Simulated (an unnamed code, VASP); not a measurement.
**One calculation of N, two programs**

File INCAR:

```
  PREC = Accurate
  ENCUT = 1330
  EDIFF = 1E-7
  ISMEAR = 0
  SIGMA = 0.02
  LREAL = False
  LASPH = True
  NELM = 120
  ALGO = Normal
  ISIF = 3
  LWAVE = False
  LCHARG = False
  GGA = PE
  IBRION = 2
  NSW = 70
  EDIFFG = -0.02
  GGA_COMPAT = False
  NELMIN = 4
```

File KPOINTS:

```
Automatic mesh
0
Gamma
  4 4 4
```

POSCAR

```
N
1.0
    5.6589943538      0.0000000000      0.0000000000
    0.0000000000      5.6589943538      0.0000000000
    0.0000000000      0.0000000000      5.6589943538
N
8
Direct
    0.0561888079      0.0561888079      0.0561888079
    0.4438111921      0.9438111921      0.5561888079
    0.5561888079      0.4438111921      0.9438111921
    0.9438111921      0.5561888079      0.4438111921
    0.9438111921      0.9438111921      0.9438111921
    0.5561888079      0.0561888079      0.4438111921
    0.4438111921      0.5561888079      0.0561888079
    0.0561888079      0.4438111921      0.5561888079
```

Input for the unnamed code:

```yaml
crystal:
  lattice:
    - [5.6589943538, 0.0, 0.0]
    - [0.0, 5.6589943538, 0.0]
    - [0.0, 0.0, 5.6589943538]
  atoms:
    - { symbol: "N", position: [0.0561888079, 0.0561888079, 0.0561888079] }
    - { symbol: "N", position: [0.4438111921, 0.9438111921, 0.5561888079] }
    - { symbol: "N", position: [0.5561888079, 0.4438111921, 0.9438111921] }
    - { symbol: "N", position: [0.9438111921, 0.5561888079, 0.4438111921] }
    - { symbol: "N", position: [0.9438111921, 0.9438111921, 0.9438111921] }
    - { symbol: "N", position: [0.5561888079, 0.0561888079, 0.4438111921] }
    - { symbol: "N", position: [0.4438111921, 0.5561888079, 0.0561888079] }
    - { symbol: "N", position: [0.0561888079, 0.4438111921, 0.5561888079] }
basis:
  ecutwfc: 420
kpoints:
  mp_grid: { grid: [4, 4, 4] }
hamiltonian:
  xc: pbe
scf:
  occupations: { method: gaussian, width: 0.02 }
output:
  forces: true
  stress: true
  eigenvalues: true
relax:
  adjacent_minimum: "off"
  f_tol: 0.02
  max_steps: 50
  cell: { stress_tol: 0.03 }
```

Alike in both runs: task relaxation of cell and atoms; functional PBE; k mesh 4 × 4 × 4; occupations gaussian, width 0.02 eV; no spin polarisation.

```csv
,VASP,unnamed code
version,VASP 6.6.1,unnamed code
potentials or method,"VASP PAW PBE potentials, release 64 (N_h), cutoff 1330 eV","scalar-relativistic, plane waves, PAW"
valence electrons in the cell,40,40
```

|  | VASP | unnamed code | unnamed code less VASP |
| --- | --- | --- | --- |
| gap on the k mesh at the Fermi level, each at its own relaxed structure (eV) | 7.64 | 7.69 | +0.045 |
| relaxed volume (Å³/atom) | 27.62 | 29.01 | +1.389 |
| relaxed length of the cell vector where the two differ most in proportion (Å) | 6.046 | 6.146 | +0.0997 |

One of these differences is far larger than is usual between the two programs; its cause wasn't traced.

Noted on VASP's run: the volume moved by over 15 %.

Cost of the runs:

|  | unnamed code | VASP |
| --- | --- | --- |
| wall time | 29 s | not given |
| run on | 2 threads | 1 core |
| processor | Arm Neoverse V1 | Intel Xeon 6975P-C (Granite Rapids) |
| launch command | `dft run input.yaml --threads 2 --pin off --max-ram 5120MiB --backend cpu --events-out ev --progress --plain --runs-dir out` | `mpirun -np 1 vasp_std > vasp.out` |

Each time is that of a single run on a shared host, so it is rough. The unnamed code's time covers its whole relaxation, of 16 steps. The unnamed code was a development build.
